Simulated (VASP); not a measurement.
# WS2 (P6_3/mmc) in VASP: relaxation of cell and atoms with r2SCAN

Aim: the relaxation of cell and atoms of WS2 with r2SCAN.

Program: VASP 6.6.1. These are calculated values, not measurements. Logs are shortened: lines on timing, memory, paths and dates and some standing lists are left out, and cuts for length are marked.

### Step 1. The cell of the first run

The structure is hexagonal, space group P6_3/mmc (No. 194). Conventional cell: a = 3.184 Å, b = 3.184 Å, c = 12.978 Å, α = 90.00°, β = 90.00°, γ = 120.00°. W (site symmetry -6m2) has 6 S at 2.41 Å and 6 W at 3.18 Å within 3.2 Å. S (site symmetry 3m) has 3 W at 2.41 Å and 7 S at 3.12 to 3.18 Å within 3.2 Å.

### Step 2. Relaxation of cell and atoms, r2SCAN

The input, POSCAR:

```
WS2
1.0
    3.1842228922      0.0000000000      0.0000000000
   -1.5921114461      2.7576179160      0.0000000000
    0.0000000000      0.0000000000     12.9782823600
W S
2 4
Direct
    0.3333333300      0.6666666700      0.2500000000
    0.6666666700      0.3333333300      0.7500000000
    0.3333333300      0.6666666700      0.6298049400
    0.6666666700      0.3333333300      0.1298049400
    0.3333333300      0.6666666700      0.8701950600
    0.6666666700      0.3333333300      0.3701950600
```

The input, INCAR.step1:

```
PREC = Accurate
ENCUT = 600
ISMEAR = 0
SIGMA = 0.02
LREAL = F
LASPH = T
NELM = 60
GGA = PE
ALGO = Normal
EDIFF = 1E-4
LWAVE = T
LCHARG = F
```

The input, INCAR.step2:

```
PREC = Accurate
ENCUT = 600
EDIFF = 1E-7
ISMEAR = 0
SIGMA = 0.02
LREAL = F
LASPH = T
NELM = 60
ALGO = Normal
ISIF = 3
LWAVE = F
LCHARG = F
METAGGA = R2SCAN
LMIXTAU = T
IBRION = 2
NSW = 100
EDIFFG = -0.01
ISTART = 1
```

The input, KPOINTS:

```
regular mesh
0
Gamma
  12 12 2
```

Potentials or basis: VASP PAW PBE potentials, release 64 (W_sv, S).

Command:

```sh
> cat potpaw_PBE.64/W_sv/POTCAR potpaw_PBE.64/S/POTCAR > POTCAR
> cp INCAR.step1 INCAR
> mpirun -np 1 vasp_std > vasp.out
> cp INCAR.step2 INCAR
> mpirun -np 1 vasp_std > vasp.out
```

OUTCAR:

```text
PREC = Accurate
   ENCUT = 600
   EDIFF = 1E-7
   ISMEAR = 0
   LREAL = F
   LASPH = T
   NELM = 60
   ISIF = 3
   METAGGA = R2SCAN
   IBRION = 2
   NSW = 100
   EDIFFG = -0.01
   ISTART = 1

 ion  position               nearest neighbor table
   1  0.333  0.667  0.250-   4 2.41   6 2.41   4 2.41   6 2.41   4 2.41   6 2.41
   2  0.667  0.333  0.750-   3 2.41   5 2.41   3 2.41   5 2.41   3 2.41   5 2.41
   3  0.333  0.667  0.630-   2 2.41   2 2.41   2 2.41
   4  0.667  0.333  0.130-   1 2.41   1 2.41   1 2.41
   5  0.333  0.667  0.870-   2 2.41   2 2.41   2 2.41
   6  0.667  0.333  0.370-   1 2.41   1 2.41   1 2.41

  LATTYP: Found a hexagonal cell.
 ALAT       =     3.1842228922
 C/A-ratio  =     4.0758083838

  Lattice vectors:

 A1 = (   3.1842228922,   0.0000000000,   0.0000000000)
 A2 = (  -1.5921114461,   2.7576179160,   0.0000000000)
 A3 = (   0.0000000000,   0.0000000000,  12.9782823600)

Analysis of symmetry for initial positions (statically):
=====================================================================
 Subroutine PRICEL returns:
 Original cell was already a primitive cell.

 Routine SETGRP: Setting up the symmetry group for a
 hexagonal supercell.

 Subroutine GETGRP returns: Found 24 space group operations
 (whereof 12 operations were pure point group operations)
 out of a pool of 24 trial point group operations.

The static configuration has the point symmetry D_3d.
 The point group associated with its full space group is D_6h.

Analysis of symmetry for dynamics (positions and initial velocities):
=====================================================================
 Subroutine PRICEL returns:
 Original cell was already a primitive cell.

 Routine SETGRP: Setting up the symmetry group for a
 hexagonal supercell.

 Subroutine GETGRP returns: Found 24 space group operations
 (whereof 12 operations were pure point group operations)
 out of a pool of 24 trial point group operations.

The dynamic configuration has the point symmetry D_3d.
 The point group associated with its full space group is D_6h.

 Subroutine INISYM returns: Found 24 space group operations
 (whereof 12 operations are pure point group operations),
 and found     1 'primitive' translations

----------------------------------------------------------------------------------------

                                     Primitive cell

  volume of cell :     113.9606

  direct lattice vectors                    reciprocal lattice vectors
     3.184222892  0.000000000  0.000000000     0.314048367  0.181315909  0.000000000
    -1.592111446  2.757617916  0.000000000     0.000000000  0.362631819  0.000000000
     0.000000000  0.000000000 12.978282360     0.000000000  0.000000000  0.077051799

  length of vectors
     3.184222892  3.184222892 12.978282360     0.362631819  0.362631819  0.077051799

  position of ions in fractional coordinates (direct lattice)
     0.333333330  0.666666670  0.250000000
     0.666666670  0.333333330  0.750000000
     0.333333330  0.666666670  0.629804940
     0.666666670  0.333333330  0.129804940
     0.333333330  0.666666670  0.870195060
     0.666666670  0.333333330  0.370195060

  ion indices of the primitive-cell ions
   primitive index   ion index
                 1           1
                 2           2
                 3           3
                 4           4
                 5           5
                 6           6

----------------------------------------------------------------------------------------

 KPOINTS: regular mesh

Automatic generation of k-mesh.
 Grid dimensions read from file:
 generate k-points for:   12   12    2

 Generating k-lattice:

  Cartesian coordinates                     Fractional coordinates (reciprocal lattice)
     0.026170697  0.015109659  0.000000000     0.083333333 -0.000000000  0.000000000
     0.000000000  0.030219318  0.000000000     0.000000000  0.083333333  0.000000000
     0.000000000  0.000000000  0.038525899     0.000000000  0.000000000  0.500000000

  Length of vectors
     0.030219318  0.030219318  0.038525899

  Shift w.r.t. Gamma in fractional coordinates (k-lattice)
     0.000000000  0.000000000  0.000000000

 Subroutine IBZKPT returns following result:
 ===========================================

 Found     38 irreducible k-points:

 Following reciprocal coordinates:
            Coordinates               Weight
  0.000000  0.000000  0.000000      1.000000
  0.083333  0.000000  0.000000      6.000000
  0.166667  0.000000  0.000000      6.000000
  0.250000  0.000000  0.000000      6.000000
  0.333333  0.000000  0.000000      6.000000
  0.416667  0.000000  0.000000      6.000000
[... 16 lines left out ...]
  0.250000  0.000000  0.500000      6.000000
  0.333333  0.000000  0.500000      6.000000
 [... further k-points ...]
   k-points           NKPTS =     38   k-points in BZ     NKDIM =     38   number of bands    NBANDS=     31
   number of dos      NEDOS =    301   number of ions     NIONS =      6
   total plane-waves  NPLWV =  84672
   dimension x,y,z NGX =    28 NGY =   28 NGZ =  108
   dimension x,y,z NGXF=    56 NGYF=   56 NGZF=  216
   ions per type =               2   4
   NGX,Y,Z   is equivalent  to a cutoff of  14.62, 14.62, 13.83 a.u.
   NGXF,Y,Z  is equivalent  to a cutoff of  29.24, 29.24, 27.67 a.u.
 SYSTEM =  unknown system
   PREC   = accura    normal or accurate (medium, high low for compatibility)
   ISTART =      1    job   : 0-new  1-cont  2-samecut
   ICHARG =      0    charge: 1-file 2-atom 10-const
   ISPIN  =      1    spin polarized calculation?
   LNONCOLLINEAR =      F non collinear calculations
   LSORBIT =      F    spin-orbit coupling
   LASPH  =      T    aspherical Exc in radial PAW
   ENCUT  =  600.0 eV  44.10 Ry    6.64 a.u.   6.36  6.36 25.92*2*pi/ulx,y,z
   NELM   =     60;   NELMIN=  2; NELMDL=  0     # of ELM steps
   EDIFF  = 0.1E-06   stopping-criterion for ELM
   LREAL  =      F    real-space projection
   EDIFFG = -.1E-01   stopping-criterion for IOM
   NSW    =    100    number of steps for IOM
   IBRION =      2    ionic relax: 0-MD 1-quasi-New 2-CG
   NFREE  =      1    steps in history (QN), initial steepest desc. (CG)
   ISIF   =      3    stress and relaxation
   ISYM   =      2    0-nonsym 1-usesym 2-fastsym
   POTIM  = 0.5000    time-step for ionic-motion
   TEBEG  =    0.0;   TEEND  =   0.0 temperature during run
   PSTRESS=    0.0 pullay stress
   NELECT =      52.0000    total number of electrons
   NUPDOWN=      -1.0000    fix difference up-down
   EMIN   =  10.00;   EMAX   =-10.00  energy-range for DOS
   EFERMI =   0.00;   METHOD = LEGACY
   ISMEAR =     0;   SIGMA  =   0.02  broadening in eV -4-tet -1-fermi 0-gaus
   EFERMI_NEDOS =   21; number of points for ismear=-14 and -15
   IALGO  =     38    algorithm
   IMIX   =      4    mixing-type and parameters
     AMIX     =   0.40;   BMIX     =  1.00
     AMIX_MAG =   1.60;   BMIX_MAG =  1.00
  volume/ion in A,a.u.               =      18.99       128.17
  Fermi-wavevector in a.u.,A,eV,Ry     =   1.260350  2.381715 21.612597  1.588481
  Thomas-Fermi vector in A             =   2.393864
   LORBIT       =      0    0 simple, 1 ext, 2 COOP (PROOUT), +10 PAW based schemes
   METAGGA = R2SCAN    functional components
   LHFCALC =     F    Hartree Fock is set to
   AEXX    =    0.0000 exact exchange contribution
   IVDW    =     0    specifies the selected vdW correction
   LEPSILON=     F    determine dielectric tensor
   LRPA    =     F    only Hartree local field effects (RPA)
 conjugate gradient relaxation of ions
 non-spin polarized calculation
 Gauss-broadening in eV      SIGMA  =   0.02
  energy-cutoff  :      600.00
  volume of cell :      113.96
 maximum number of plane-waves:      3837
 NGX is ok and might be reduce to    28
   NGX = 13   NGY = 13   NGZ = 51

--------------------------------------- Ionic step        1  -------------------------------------------

 number of electron      51.9999995 magnetization

 Free energy of the ion-electron system (eV)
  ---------------------------------------------------
  ext. energy  EPLUGINS =         0.00000000
  ---------------------------------------------------
  free energy    TOTEN  =      -140.16853484 eV

  energy without entropy =     -140.16853484  energy(sigma->0) =     -140.16853484

------------------------ aborting loop because EDIFF is reached ----------------------------------------

  FORCE on cell =-STRESS in cart. coord.  units (eV):
  Direction    XX          YY          ZZ          XY          YZ          ZX
  --------------------------------------------------------------------------------------
  -------------------------------------------------------------------------------------
  Total       -0.0550669     -0.0550669      0.0023957     -0.0000000      0.0000000     -0.0000000
  in kB       -0.7741886     -0.7741886      0.0336819     -0.0000000      0.0000000     -0.0000000
  external PRESSURE =      -0.5048984 kB  Pullay stress =       0.0000000 kB

 VOLUME and BASIS-vectors are now :
 -----------------------------------------------------------------------------
  energy-cutoff  :      600.00
  volume of cell :      113.96
      direct lattice vectors                 reciprocal lattice vectors
     3.184222892  0.000000000  0.000000000     0.314048367  0.181315909  0.000000000
    -1.592111446  2.757617916  0.000000000     0.000000000  0.362631819  0.000000000
     0.000000000  0.000000000 12.978282360     0.000000000  0.000000000  0.077051799
[... 81 lines left out ...]
 POSITION                                       TOTAL-FORCE (eV/Angst)
 -----------------------------------------------------------------------------------
     -0.00000      1.83802      3.24460        -0.000000     -0.000000      0.000000
      1.59177      0.91901      9.73380         0.000000      0.000000      0.000000
     -0.00000      1.83802      8.17417        -0.000000     -0.000000      0.002410
      1.59177      0.91901      1.68497         0.000000      0.000000      0.002410
     -0.00000      1.83802     11.29343        -0.000000     -0.000000     -0.002410
      1.59177      0.91901      4.80423         0.000000      0.000000     -0.002410
 -----------------------------------------------------------------------------------
    total drift:                               -0.000010      0.000006     -0.000000

  FREE ENERGIE OF THE ION-ELECTRON SYSTEM (eV)
  ---------------------------------------------------
  free  energy   TOTEN  =      -140.1685553620 eV

  energy  without entropy=     -140.1685553620  energy(sigma->0) =     -140.16855536

--------------------------------------- Ionic step        4  -------------------------------------------

 number of electron      51.9999995 magnetization

 Free energy of the ion-electron system (eV)
  ---------------------------------------------------
  ext. energy  EPLUGINS =         0.00000000
  ---------------------------------------------------
  free energy    TOTEN  =      -140.16858499 eV

  energy without entropy =     -140.16858499  energy(sigma->0) =     -140.16858499

 E-fermi :   6.6959     XC(G=0): -11.1755

 val. band max:        6.3892805879   @ k =   0.0000   0.0000   0.0000
 cond. band min:       7.7388987559   @ k =   0.1667   0.1667   0.0000
 fundamental gap:      1.3496181680
 Fermi energy:         6.6959050485

 k-point     1 :       0.0000    0.0000    0.0000
  band No.  band energies     occupation
      1     -70.1204      2.00000
      2     -70.1204      2.00000
      3     -33.7068      2.00000
      4     -33.7068      2.00000
      5     -33.5542      2.00000
      6     -33.5542      2.00000
[... 805 lines left out ...]
     30       8.6267      0.00000
     31       9.8895      0.00000

 [... further k-points ...]

------------------------ aborting loop because EDIFF is reached ----------------------------------------

  FORCE on cell =-STRESS in cart. coord.  units (eV):
  Direction    XX          YY          ZZ          XY          YZ          ZX
  --------------------------------------------------------------------------------------
  -------------------------------------------------------------------------------------
  Total        0.0303023      0.0303023      0.0371652      0.0000000     -0.0000000      0.0000000
  in kB        0.4260935      0.4260935      0.5225957      0.0000000     -0.0000000      0.0000000
  external PRESSURE =       0.4582609 kB  Pullay stress =       0.0000000 kB

 VOLUME and BASIS-vectors are now :
 -----------------------------------------------------------------------------
  energy-cutoff  :      600.00
  volume of cell :      113.94
      direct lattice vectors                 reciprocal lattice vectors
     3.183121449 -0.000000000 -0.000000000     0.314157036  0.181378649 -0.000000000
    -1.591560724  2.756664038 -0.000000000     0.000000000  0.362757299 -0.000000000
    -0.000000000  0.000000000 12.985056208     0.000000000  0.000000000  0.077011603

 POSITION                                       TOTAL-FORCE (eV/Angst)
 -----------------------------------------------------------------------------------
     -0.00000      1.83778      3.24626        -0.000000      0.000000      0.000000
      1.59156      0.91889      9.73879         0.000000     -0.000000      0.000000
     -0.00000      1.83778      8.17880        -0.000000      0.000000      0.006554
      1.59156      0.91889      1.68627         0.000000     -0.000000      0.006554
     -0.00000      1.83778     11.29879        -0.000000      0.000000     -0.006554
      1.59156      0.91889      4.80626         0.000000     -0.000000     -0.006554
 -----------------------------------------------------------------------------------
    total drift:                               -0.000010      0.000006     -0.000000

  FREE ENERGIE OF THE ION-ELECTRON SYSTEM (eV)
  ---------------------------------------------------
  free  energy   TOTEN  =      -140.1685849922 eV

  energy  without entropy=     -140.1685849922  energy(sigma->0) =     -140.16858499

 reached required accuracy - stopping structural energy minimisation
```

Wall time 65 min (1 thread of Oxide Virtual Turin-like, shared host); peak memory 0.37 GiB.

What came out:

* Free energy: -140.1686 eV
* Relaxed volume: 18.99 Å³/atom
* Relaxed cell: a = 3.183 Å, b = 3.183 Å, c = 12.985 Å, α = 90.00°, β = 90.00°, γ = 120.00°
* Space group after relaxing (to 0.1 Å): P6_3/mmc (No. 194)
* Energy gained by relaxing: 0.0 meV/atom
* Ionic steps: 4
* Pressure after relaxing: 0.0 GPa
* Largest force after relaxing: 0.007 eV/Å
* Band gap on the k mesh: 1.35 eV (least direct gap 1.87 eV)

Forces in eV/Å, atoms in the order of the input:
```
W    0.000  0.000  0.000
W    0.000  0.000  0.000
S    0.000  0.000  0.007
S    0.000  0.000  0.007
S    0.000  0.000 -0.007
S    0.000  0.000 -0.007
```

Final structure:
```cif
data_structure
_symmetry_space_group_name_H-M 'P 1'
_symmetry_Int_Tables_number 1
_cell_length_a 3.1831
_cell_length_b 3.1831
_cell_length_c 12.9851
_cell_angle_alpha 90.000
_cell_angle_beta 90.000
_cell_angle_gamma 120.000
_cell_volume 113.94
loop_
_atom_site_label
_atom_site_type_symbol
_atom_site_fract_x
_atom_site_fract_y
_atom_site_fract_z
_atom_site_occupancy
W1 W 0.33333 0.66667 0.25000 1
W2 W 0.66667 0.33333 0.75000 1
S1 S 0.33333 0.66667 0.62986 1
S2 S 0.66667 0.33333 0.12986 1
S3 S 0.33333 0.66667 0.87014 1
S4 S 0.66667 0.33333 0.37014 1
```

Caveat: the PAW data sets were made with another functional, which shifts forces and pressure a little; spin-orbit coupling is left out, which moves the levels of the heavy elements.
